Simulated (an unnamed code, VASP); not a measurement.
## TiO2: VASP beside the unnamed code

Contents of POSCAR:

```
TiO2
1.0
    4.5846765635      0.0000000000      0.0000000000
    0.0000000000      4.5846765635      0.0000000000
    0.0000000000      0.0000000000      2.9519173162
Ti O
2 4
Direct
    0.0000000000      0.0000000000      0.0000000000
    0.5000000000      0.5000000000      0.5000000000
    0.3042883062      0.3042883062      0.0000000000
    0.6957116938      0.6957116938      0.0000000000
    0.1957116938      0.8042883062      0.5000000000
    0.8042883062      0.1957116938      0.5000000000
```

INCAR.step1

```
PREC = Accurate ; ENCUT = 660
ISMEAR = 0 ; SIGMA = 0.02
LREAL = False ; LASPH = True
NELM = 120 ; NBANDS = 33
GGA = PE ; ALGO = Normal
EDIFF = 1E-5 ; LWAVE = True
LCHARG = False ; GGA_COMPAT = False
```

File INCAR.step2:

```
PREC = Accurate ; ENCUT = 660
EDIFF = 1E-6 ; ISMEAR = 0
SIGMA = 0.02 ; LREAL = False
LASPH = True ; NELM = 120
ALGO = Normal ; ISIF = 2
LWAVE = False ; LCHARG = False
METAGGA = R2SCAN ; LMIXTAU = True
LUSE_VDW = True ; IVDW_NL = 2
BPARAM = 11.95 ; CPARAM = 0.0093
NBANDS = 33 ; ISTART = 1
GGA_COMPAT = False
```

KPOINTS

```
regular mesh
0
Gamma
  6 6 10
```

Input for the unnamed code:

```yaml
crystal:
  lattice:
    - [4.5846765635, 0.0, 0.0]
    - [0.0, 4.5846765635, 0.0]
    - [0.0, 0.0, 2.9519173162]
  atoms:
    - { symbol: Ti, position: [0.0, 0.0, 0.0] }
    - { symbol: Ti, position: [0.5, 0.5, 0.5] }
    - { symbol: O, position: [0.3042883062, 0.3042883062, 0.0] }
    - { symbol: O, position: [0.6957116938, 0.6957116938, 0.0] }
    - { symbol: O, position: [0.1957116938, 0.8042883062, 0.5] }
    - { symbol: O, position: [0.8042883062, 0.1957116938, 0.5] }
basis:
  ecutwfc: 500
kpoints:
  mp_grid: { grid: [6, 6, 10] }
  band_path:
    path:
      - [[0.0, 0.0, 0.0], [0.0, 0.5, 0.0], [0.5, 0.5, 0.0], [0.0, 0.0, 0.0], [0.0, 0.0, 0.5], [0.0, 0.5, 0.5], [0.5, 0.5, 0.5], [0.0, 0.0, 0.5]]
      - [[0.0, 0.5, 0.0], [0.0, 0.5, 0.5]]
      - [[0.5, 0.5, 0.0], [0.5, 0.5, 0.5]]
    npoints: 10
hamiltonian:
  xc: r2scan
  dispersion: rvv10
  pseudopotentials: { kind: paw, paw: { folder: soft_1 } }
scf:
  occupations: { method: gaussian, width: 0.02 }
  n_extra_bands: 9
output:
  forces: true
  stress: true
  eigenvalues: true
```

Alike in both runs: task single point; functional r2SCAN; dispersion rVV10; k mesh 6 × 6 × 10; occupations gaussian, width 0.02 eV; no spin polarisation.

|  | VASP | unnamed code |
| --- | --- | --- |
| version | VASP 6.6.1 | unnamed code |
| potentials or method | VASP PAW PBE potentials, release 64 (Ti_sv, O) | scalar-relativistic, plane waves, PAW |
| plane-wave cutoff (eV) | 660 | 500 |
| valence electrons in the cell | 48 | 48 |

The unnamed code gave:

| Item | Value |
| --- | --- |
| gap on the k mesh at the Fermi level (eV) | 2.22 |
| least direct gap on the mesh (eV) | 2.22 |
| pressure (GPa) | 0.0 |
| traceless stress, the component that is largest in VASP (GPa) | 0.00 |
| rms of the force components (eV/Å) | 0.001 |

Question: Which values does VASP return?

Answer: gap on the k mesh at the Fermi level (eV): 2.23; least direct gap on the mesh (eV): 2.23; pressure (GPa): 0.9; traceless stress, the component that is largest in VASP (GPa): 0.42; rms of the force components (eV/Å): 0.011.

VASP's potentials were made for PBE, not for r2SCAN. Atom by atom the forces differ by 0.012 eV/Å (rms over components).

Time and hardware:

- unnamed code: 6.4 s of wall time on 4 threads of an Intel Xeon Platinum 8488C (Sapphire Rapids), started by `dft run input.yaml --threads 4 --pin off --max-ram 12288MiB --backend cpu --events-out ev --progress --plain --runs-dir out`.

Each run was timed once on a shared host, so it is rough. A time includes anything else that the run computed. The unnamed code was a development build.
